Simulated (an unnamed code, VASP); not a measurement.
**One calculation of TiO2, two programs**

The input POSCAR:

```
TiO2
1.0
    0.0000000000      2.4725669993      2.3792659785
    2.4725669993      0.0000000000      2.3792659785
    2.4725669993      2.4725669993      0.0000000000
Ti O
1 2
Direct
    0.0000000000      0.0000000000      0.0000000000
    0.2500000000      0.2500000000      0.2500000000
    0.7500000000      0.7500000000      0.7500000000
```

The input INCAR.step1:

```
PREC = Accurate
ENCUT = 1480
ISMEAR = 0
SIGMA = 0.01
LREAL = F
LASPH = T
NELM = 120
NBANDS = 19
GGA = PE
ALGO = Normal
EDIFF = 1E-5
LWAVE = T
LCHARG = F
GGA_COMPAT = F
```

INCAR.step2

```
PREC = Accurate
ENCUT = 1480
EDIFF = 1E-6
ISMEAR = 0
SIGMA = 0.01
LREAL = F
LASPH = T
NELM = 120
ALGO = Normal
ISIF = 2
LWAVE = F
LCHARG = F
METAGGA = R2SCAN
LMIXTAU = T
NBANDS = 19
ISTART = 1
GGA_COMPAT = F
```

Contents of KPOINTS:

```
regular mesh
0
Gamma
  10 10 10
```

Input for the unnamed code:

```yaml
crystal:
  lattice:
    - [0.0, 2.4725669993, 2.3792659785]
    - [2.4725669993, 0.0, 2.3792659785]
    - [2.4725669993, 2.4725669993, 0.0]
  atoms:
    - { symbol: Ti, position: [0.0, 0.0, 0.0] }
    - { symbol: O, position: [0.25, 0.25, 0.25] }
    - { symbol: O, position: [0.75, 0.75, 0.75] }
kpoints:
  mp_grid: { grid: [10, 10, 10] }
  band_path:
    path:
      - [0.0, 0.0, 0.0]
      - [0.5, 0.0, 0.5]
      - [0.625, 0.25, 0.625]
      - [0.375, 0.375, 0.75]
      - [0.5, 0.5, 0.5]
      - [0.5, 0.25, 0.75]
    npoints: 1
hamiltonian:
  xc: r2scan
scf:
  occupations: { method: fixed }
  n_extra_bands: 4
output:
  forces: true
  stress: true
  eigenvalues: true
```

Change from the starting cell: epitaxial_xy strain +3.2%.

Alike in both runs: task single point; functional r2SCAN; k mesh 10 × 10 × 10; no spin polarisation.

```csv
,VASP,unnamed code
version,VASP 6.6.1,unnamed code
potentials or method,"VASP PAW PBE potentials, release 64 (Ti_sv, O_h)","plane waves, PAW"
plane-wave cutoff (eV),1480,500
occupations,"gaussian, width 0.01 eV",fixed
valence electrons in the cell,24,24
```

```csv
,VASP,unnamed code,unnamed code less VASP
gap on the k mesh at the Fermi level (eV),1.10,1.05,-0.041
pressure (GPa),-12.3,-13.3,-1.00
"traceless stress, the component that is largest in VASP (GPa)",13.51,13.57,+0.058
```

VASP's potentials were made for PBE, not for r2SCAN.
